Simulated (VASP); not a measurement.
Set up this calculation in VASP 6.6.1, as the native input.

| Property | Result |
| --- | --- |
| Task | single point |
| Functional | PBE |
| Potentials or basis | VASP PAW PBE potentials, release 64 (La) |
| Cutoff | 520 eV |
| k mesh | 9 × 9 × 3 |
| Occupations | fermi-dirac, width 0.08 eV |
| Spin | no spin polarisation |
| Dipole correction | no |
| k mesh for the DOS | 14 × 14 × 5 |
| Occupations for the DOS | tetrahedron |
| Further INCAR settings | ALGO = Normal; EDIFF = 1e-06 |

La:

```
CELL_PARAMETERS angstrom
3.76967 0.00000 0.00000
-1.88484 3.26463 0.00000
0.00000 0.00000 12.09846
ATOMIC_POSITIONS crystal
La 0.00000 0.00000 0.00000
La 0.00000 0.00000 0.50000
La 0.33333 0.66667 0.25000
La 0.66667 0.33333 0.75000
```

The input as run:

POSCAR

```
La
1.0
    3.7696701306      0.0000000000      0.0000000000
   -1.8848350653      3.2646300970      0.0000000000
    0.0000000000      0.0000000000     12.0984616132
La
4
Direct
    0.0000000000      0.0000000000      0.0000000000
    0.0000000000      0.0000000000      0.5000000000
    0.3333333333      0.6666666667      0.2500000000
    0.6666666667      0.3333333333      0.7500000000
```

INCAR.step1

```
PREC     = Accurate       # precision mode
ENCUT    = 520            # plane-wave cutoff, eV
EDIFF    = 1E-6           # SCF threshold, eV
ISMEAR   = -1             # smearing method
SIGMA    = 0.08           # smearing width, eV
LREAL    = False          # projectors in reciprocal space
LASPH    = True           # aspherical terms in the spheres
NELM     = 80             # most SCF steps
ALGO     = Normal         # electronic algorithm
ISIF     = 2              # what is computed and relaxed
LWAVE    = False          # write WAVECAR
LCHARG   = True           # write CHGCAR
LMAXMIX  = 6              # l up to which the mixer works
GGA      = PE             # functional
NBANDS   = 30             # bands
```

KPOINTS.step1

```
regular mesh
0
Gamma
  9 9 3
```

INCAR.step2

```
PREC     = Accurate       # precision mode
ENCUT    = 520            # plane-wave cutoff, eV
EDIFF    = 1E-6           # SCF threshold, eV
ISMEAR   = -5             # smearing method
SIGMA    = 0.08           # smearing width, eV
LREAL    = False          # projectors in reciprocal space
LASPH    = True           # aspherical terms in the spheres
NELM     = 80             # most SCF steps
ALGO     = Normal         # electronic algorithm
ISIF     = 2              # what is computed and relaxed
LWAVE    = False          # write WAVECAR
LCHARG   = False          # write CHGCAR
LMAXMIX  = 6              # l up to which the mixer works
GGA      = PE             # functional
LORBIT   = 10             # projections on sites
NEDOS    = 2001           # points of the DOS
ICHARG   = 11             # starting density
```

KPOINTS.step2

```
regular mesh
0
Gamma
  14 14 5
```

Potentials or basis: VASP PAW PBE potentials, release 64 (La).

Command:

```console
$ cat potpaw_PBE.64/La/POTCAR > POTCAR
$ cp INCAR.step1 INCAR
$ cp KPOINTS.step1 KPOINTS
$ mpirun -np 1 vasp_std > vasp.out
$ cp INCAR.step2 INCAR
$ cp KPOINTS.step2 KPOINTS
$ mpirun -np 1 vasp_std > vasp.out
```

It gave:

```json
{"Valence electrons inside the program's atomic spheres": "La 8.59"}
```

It took 3.2 min on 1 thread of Intel(R) Xeon(R) 6975P-C (Granite Rapids), with other jobs on the host, peak memory 0.41 GiB.
